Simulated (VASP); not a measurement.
Input of a VASP 6.6.1 run:

File POSCAR:

```
Au
1.0
   -1.7374639859      1.6582311006      1.6582311006
    1.6582311006     -1.7374639859      1.6582311006
    1.6582311006      1.6582311006     -1.7374639859
Au
1
Direct
    0.0000000000      0.0000000000      0.0000000000
```

The input INCAR.step1:

```
SYSTEM = Au
  PREC = Accurate
  ENCUT = 520
  ISMEAR = 0
  SIGMA = 0.15
  LREAL = .False.
  LASPH = .True.
  NELM = 100
  NBANDS = 12
  GGA = PE
  ALGO = Normal
  EDIFF = 1E-4
  LWAVE = .True.
  LCHARG = .False.
```

Contents of INCAR.step2:

```
SYSTEM = Au
  PREC = Accurate
  ENCUT = 520
  EDIFF = 1E-6
  ISMEAR = 0
  SIGMA = 0.15
  LREAL = .False.
  LASPH = .True.
  NELM = 100
  ALGO = Normal
  ISIF = 2
  LWAVE = .False.
  LCHARG = .True.
  METAGGA = R2SCAN
  LMIXTAU = .True.
  LELF = .True.
  LVHAR = .True.
  NBANDS = 12
  ISTART = 1
```

Contents of KPOINTS:

```
regular mesh
0
Gamma
  22 22 22
  0 0 0
```

Potentials or basis: VASP PAW PBE potentials, release 64 (Au).

Command:

```console
$ cat potpaw_PBE.64/Au/POTCAR > POTCAR
$ cp INCAR.step1 INCAR
$ mpirun -np 1 vasp_std > vasp.out
$ cp INCAR.step2 INCAR
$ mpirun -np 1 vasp_std > vasp.out
```

Question: Predict the band gap on the k mesh.

Answer: Zero (an odd number of electrons rules out a gap without spin polarisation).

Question: What does it give for the pressure?

Answer: -3.1 GPa.

Stress tensor (GPa, compression positive):
```
-3.09  3.38  3.38
 3.38 -3.09  3.38
 3.38  3.38 -3.09
```

Caveat: the cell stands under tension; the PAW data sets were made with another functional, which shifts forces and pressure a little; spin-orbit coupling is left out, which moves the levels of the heavy elements.

Time and hardware: the r2SCAN single point behind this took 6.3 min on one MPI rank of Intel Xeon 8259CL. The host was shared with other jobs, which can slow a run.
